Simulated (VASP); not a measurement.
Here is a VASP 6.6.1 calculation.

POSCAR

```
Os
1.0
   -1.5350344423      1.5350344423      1.5350344423
    1.5350344423     -1.5350344423      1.5350344423
    1.5350344423      1.5350344423     -1.5350344423
Os
1
Direct
    0.0000000000      0.0000000000      0.0000000000
```

The input INCAR.step1:

```
SYSTEM = Os
PREC     = Accurate       ! precision mode
ENCUT    = 660            ! plane-wave cutoff, eV
ISMEAR   = 0              ! smearing method
SIGMA    = 0.1            ! smearing width, eV
LREAL    = .False.        ! projectors in reciprocal space
LASPH    = .True.         ! aspherical terms in the spheres
NELM     = 120            ! most SCF steps
NBANDS   = 10             ! bands
GGA      = PE             ! functional
ALGO     = Normal         ! electronic algorithm
EDIFF    = 1E-5           ! SCF threshold, eV
LWAVE    = .True.         ! write WAVECAR
LCHARG   = .False.        ! write CHGCAR
GGA_COMPAT= .False.
```

INCAR.step2

```
SYSTEM = Os
PREC     = Accurate       ! precision mode
ENCUT    = 660            ! plane-wave cutoff, eV
EDIFF    = 1E-6           ! SCF threshold, eV
ISMEAR   = 0              ! smearing method
SIGMA    = 0.1            ! smearing width, eV
LREAL    = .False.        ! projectors in reciprocal space
LASPH    = .True.         ! aspherical terms in the spheres
NELM     = 120            ! most SCF steps
ALGO     = Normal         ! electronic algorithm
ISIF     = 2              ! what is computed and relaxed
LWAVE    = .False.        ! write WAVECAR
LCHARG   = .False.        ! write CHGCAR
METAGGA  = R2SCAN         ! meta-GGA
LMIXTAU  = .True.       
NBANDS   = 10             ! bands
ISTART   = 1            
GGA_COMPAT= .False.
```

KPOINTS

```
Automatic mesh
0
Gamma
  8 8 8
  0 0 0
```

Potentials or basis: VASP PAW PBE potentials, release 64 (Os).

Launch:

```sh
$ cat potpaw_PBE.64/Os/POTCAR > POTCAR
$ cp INCAR.step1 INCAR
$ mpirun -np 1 vasp_std > vasp.out
$ cp INCAR.step2 INCAR
$ mpirun -np 1 vasp_std > vasp.out
```

(1) Predict the band gap on the k mesh.

(2) What does it give for the pressure?

## Answers

(1) zero (bands 4 and 5 overlap by 4.09 eV).

(2) 1.2 GPa.

Caveat: the k points lie up to 0.36 Å⁻¹ apart, too coarse for converged energies and pressures of a metal; the PAW data sets were made with another functional, which shifts forces and pressure a little; spin-orbit coupling is left out, which moves the levels of the heavy elements.

Cost: the r2SCAN single point behind this took 25 s of wall time on one MPI rank of Intel Xeon 8481C. The host was shared, so the time is rough.
